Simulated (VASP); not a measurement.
Crystal: SnBi5O2.

```xyz
8
Lattice="3.5000 0.0000 0.0000 -1.7500 3.0311 0.0000 0.0000 0.0000 18.1000" Properties=species:S:1:pos:R:3 pbc="T T T"
Sn    0.0000    0.0000    0.0000
Bi    1.7500    1.0104    3.4390
Bi    0.0000    2.0207   14.6610
Bi    0.0000    2.0207    6.2445
Bi    0.0000    0.0000    9.0500
Bi    1.7500    1.0104   11.8555
O     0.0000    2.0207    0.9955
O     1.7500    1.0104   17.1045
```

| Item | Value |
| --- | --- |
| Program | VASP 6.6.1 |
| Task | relaxation of cell and atoms |
| Functional | PBE |
| Potentials or basis | VASP PAW PBE potentials, release 64 (Sn_d, Bi_d, O_h) |
| Cutoff | 1340 eV |
| k mesh | 5 × 5 × 1 |
| Occupations | gaussian, width 0.2 eV |
| Spin | no spin polarisation |

At the start: pressure 0.3 GPa; volume 24.00 Å³/atom.

**Question.** Where does the relaxation end?

**Answer.** Over 9 steps the energy falls by 48.0 meV/atom and the volume is 25.85 Å³/atom (+7.7 %); space group P-3m1 (No. 164, to 0.1 Å) before and after.

Step by step:
| step | energy change (eV) | largest force (eV/Å) | pressure (GPa) | volume (Å³) |
| --- | --- | --- | --- | --- |
| 1 | 0.0000 | 0.4722 | 0.30 | 192.02 |
| 2 | -0.1000 | 0.4394 | 0.15 | 193.25 |
| 3 | -0.2668 | 0.3119 | 0.55 | 196.59 |
| 4 | -0.2940 | 0.2238 | 1.09 | 198.04 |
| 5 | -0.2959 | 0.2267 | 1.63 | 198.92 |
| 6 | -0.3092 | 0.2897 | -1.61 | 211.04 |
| 7 | -0.3289 | 0.2304 | -0.32 | 205.49 |
| 8 | -0.3480 | 0.2172 | -0.24 | 205.81 |
| 9 | -0.3840 | 0.0242 | 0.20 | 206.77 |

Final structure:
```
Sn Bi O
1.0
     3.42834    0.00000    0.00000
    -1.71417    2.96903    0.00000
     0.00000    0.00000   20.31339
Sn Bi O
1 5 2
Cartesian
  0.0000 0.0000 0.0000
  1.7142 0.9897 4.1221
  0.0000 1.9794 16.1913
  0.0000 1.9794 6.7766
  0.0000 0.0000 10.1567
  1.7142 0.9897 13.5368
  0.0000 1.9794 0.9611
  1.7142 0.9897 19.3523
```

Caveat: the k points lie up to 0.42 Å⁻¹ apart in the final cell, too coarse for converged energies and pressures of a metal.

The PBE cell relaxation behind this (8 atoms in its input) took 78 min of wall time on one MPI rank of Intel Xeon 6975P-C (Granite Rapids). The command was `mpirun -np 1 vasp_std > vasp.out`. The host was shared, so the time is rough.
